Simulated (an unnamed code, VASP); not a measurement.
Two plane-wave programs on In3P

```xyz
4
Lattice="0.0000 3.4730 3.4730 3.4730 0.0000 3.4730 3.4730 3.4730 0.0000" Properties=species:S:1:pos:R:3 pbc="T T T"
P     0.0000    0.0000    0.0000
In    3.4730    3.4730    3.4730
In    1.7365    1.7365    1.7365
In    5.2094    5.2094    5.2094
```

Alike in both runs: task relaxation of cell and atoms; functional PBE; k mesh 10 × 10 × 10; occupations fermi-dirac, width 0.03 eV; no spin polarisation.

|  | VASP | unnamed code |
| --- | --- | --- |
| version | VASP 6.6.1 | unnamed code |
| potentials or method | VASP PAW PBE potentials, release 64 (P, In_d) | PAW with the unnamed code's default frozen-core files, scalar-relativistic |
| plane-wave cutoff (eV) | 600 | 420 |
| valence electrons in the cell | 44 | 44 |

```csv
,VASP,unnamed code,unnamed code less VASP
relaxed volume (Å³/atom),24.75,24.75,+0.003
relaxed length of the cell vector where the two differ most in proportion (Å),5.193,5.193,+0.0002
```

Noted on VASP's run: the volume moved by over 15 %.

Time and hardware:

|  | VASP | unnamed code |
| --- | --- | --- |
| wall time | not given | 42 s |
| run on | 1 core | 1 thread |
| processor | Intel Xeon 8259CL | not recorded |
| launch command | `mpirun -np 1 vasp_std > vasp.out` | `dft run input.yaml --threads 1 --pin off --max-ram 3072MiB --backend cpu --events-out ev --progress --plain --runs-dir out` |

Each run was timed once on a shared host, so it is rough. The unnamed code's time covers its whole relaxation, of 5 steps. The unnamed code was a development build.
